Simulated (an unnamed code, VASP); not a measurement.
**Two plane-wave programs on SiC12**

```xyz
13
Lattice="4.9312 0.0000 0.0000 -1.2328 3.3948 0.0000 0.0000 0.0000 22.3359" Properties=species:S:1:pos:R:3 pbc="T T T"
C     1.2328    0.0000    4.0000
C     3.6984    0.0000    4.0000
C     0.0000    0.0000    4.7111
C     2.4656    0.0000    4.7111
C     0.0000    0.0000    6.1341
C     2.4656    0.0000    6.1341
C     1.2328    0.0000    6.8281
C     3.6984    0.0000    6.8281
C     1.2328    0.0000    8.3176
C     3.6984    0.0000    8.3176
C     0.0000    0.0000    8.9359
C     2.4656    0.0000    8.9359
Si    0.2055    1.6974   11.4359
```

Alike in both runs: task single point; functional PBE; dispersion D3(BJ); k mesh 6 × 8 × 1; occupations gaussian, width 0.05 eV; collinear spin.

```csv
,VASP,unnamed code
version,VASP 6.6.1,unnamed code
potentials or method,"VASP PAW PBE potentials, release 64 (C, Si)","scalar-relativistic, plane waves, PAW"
plane-wave cutoff (eV),520,420
valence electrons in the cell,52,52
```

|  | VASP | unnamed code | unnamed code less VASP |
| --- | --- | --- | --- |
| gap on the k mesh at the Fermi level (eV) | none | none | - |
| rms of the force components (eV/Å) | 1.194 | 1.201 | +0.0069 |
| net moment per atom (μB) | 0.02 | 0.05 | +0.025 |
| size of the moment on the site where the two differ most (μB) | 0.00 | 0.31 | +0.310 |

Site moments also hang on the region over which each program counts them. Atom by atom the forces differ by 0.092 eV/Å (rms over components). A gap of «none» marks a metal or a gap that the smearing closes.

Time and hardware:

- unnamed code: 76 s of wall time on 2 threads of an Intel Xeon Platinum 8488C (Sapphire Rapids), started by `dft run input.yaml --threads 2 --pin off --max-ram 6144MiB --backend cpu --events-out ev --progress --plain --runs-dir out`.

Each time is that of a single run on a host shared with other jobs, which can slow it. A time includes anything else that the run computed. The unnamed code was a development build.
